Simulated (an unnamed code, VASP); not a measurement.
**NbSiO4: VASP beside the unnamed code**

INCAR

```
SYSTEM = NbSiO4
ALGO     = Normal         ! electronic algorithm
EDIFF    = 1E-7           ! SCF threshold, eV
ENCUT    = 520            ! plane-wave cutoff, eV
GGA      = PE             ! functional
ISIF     = 2              ! what is computed and relaxed
ISMEAR   = 0              ! smearing method
ISPIN    = 2              ! spin polarisation
LASPH    = .TRUE.         ! aspherical terms in the spheres
LCHARG   = .FALSE.        ! write CHGCAR
LMAXMIX  = 4              ! l up to which the mixer works
LORBIT   = 11             ! projections on sites
LREAL    = .FALSE.        ! projectors in reciprocal space
LWAVE    = .FALSE.        ! write WAVECAR
MAGMOM   = 0.13 0 0.06 0.06 0.06 0.06 ! initial moments
NBANDS   = 34             ! bands
NELM     = 150            ! most SCF steps
PREC     = Accurate       ! precision mode
SIGMA    = 0.1            ! smearing width, eV
```

Contents of KPOINTS:

```
k-points
0
G
  6 6 4
  0 0 0
```

POSCAR

```
NbSiO4
1.0
    3.1967274900      0.0000000000      0.0000000000
   -1.5983637500      2.7684472200      0.0000000000
    0.0000000000      0.0000000000      6.4983526100
Nb Si O
1 1 4
Direct
    0.0000000000      0.0000000000      0.5000000000
    0.0000000000      0.0000000000      0.0000000000
    0.3333333300      0.6666666700      0.7595900300
    0.3333333300      0.6666666700      0.2404099700
    0.6666666700      0.3333333300      0.7595900300
    0.6666666700      0.3333333300      0.2404099700
```

Input for the unnamed code:

```yaml
crystal:
  lattice:
    - [3.19672749, 0.0, 0.0]
    - [-1.59836375, 2.76844722, 0.0]
    - [0.0, 0.0, 6.49835261]
  atoms:
    - { symbol: Nb, position: [0.0, 0.0, 0.5] }
    - { symbol: Si, position: [0.0, 0.0, 0.0] }
    - { symbol: O, position: [0.33333333, 0.66666667, 0.75959003] }
    - { symbol: O, position: [0.33333333, 0.66666667, 0.24040997] }
    - { symbol: O, position: [0.66666667, 0.33333333, 0.75959003] }
    - { symbol: O, position: [0.66666667, 0.33333333, 0.24040997] }
basis:
  ecutwfc: 420
kpoints:
  mp_grid: { grid: [6, 6, 4] }
hamiltonian:
  xc: pbe
scf:
  occupations: { method: gaussian, width: 0.1 }
  lower_state_search: "off"
output:
  forces: true
  stress: true
  eigenvalues: true
  populations: true
magnetization:
  spin_polarized: true
```

Change from the starting cell: species swapped into the TiCrB4 type (P6/mmm, No. 191).

Alike in both runs: task single point; functional PBE; k mesh 6 × 6 × 4; occupations gaussian, width 0.1 eV; collinear spin.

|  | VASP | unnamed code |
| --- | --- | --- |
| version | VASP 6.6.1 | unnamed code |
| potentials or method | VASP PAW PBE potentials, release 64 (Nb_sv, Si, O) | scalar-relativistic, plane waves, PAW |
| plane-wave cutoff (eV) | 520 | 420 |
| valence electrons in the cell | 41 | 41 |

|  | VASP | unnamed code | unnamed code less VASP |
| --- | --- | --- | --- |
| gap on the k mesh at the Fermi level (eV) | none | none | - |
| pressure (GPa) | 27.3 | 27.5 | +0.14 |
| traceless stress, the component that is largest in VASP (GPa) | -58.24 | -58.23 | +0.008 |
| rms of the force components (eV/Å) | 0.602 | 0.601 | -0.0003 |
| net moment per atom (μB) | 0.07 | 0.07 | 0.000 |
| size of the moment on the site where the two differ most (μB) | 0.14 | 0.12 | -0.019 |

Site moments also hang on the region over which each program counts them. Atom by atom the forces differ by 0.000 eV/Å (rms over components). A gap of «none» marks a metal or a gap that the smearing closes. With one functional, cell and mesh, what is left measures potentials, basis and numerics. The unnamed code's warnings: no starting moments.

The k mesh is coarse, so the values compare programs but aren't converged.

Run times:

- unnamed code: 18 s of wall time on 1 thread of an Intel Xeon at 2.5 GHz (Skylake/Cascade Lake), started by `dft run input.yaml --threads 1 --pin off --max-ram 2560MiB --backend cpu --events-out ev --progress --plain --runs-dir out`.

Each time is that of a single run on a host shared with other jobs, which can slow it. A run may also have computed things that aren't shown. The unnamed code was a development build.
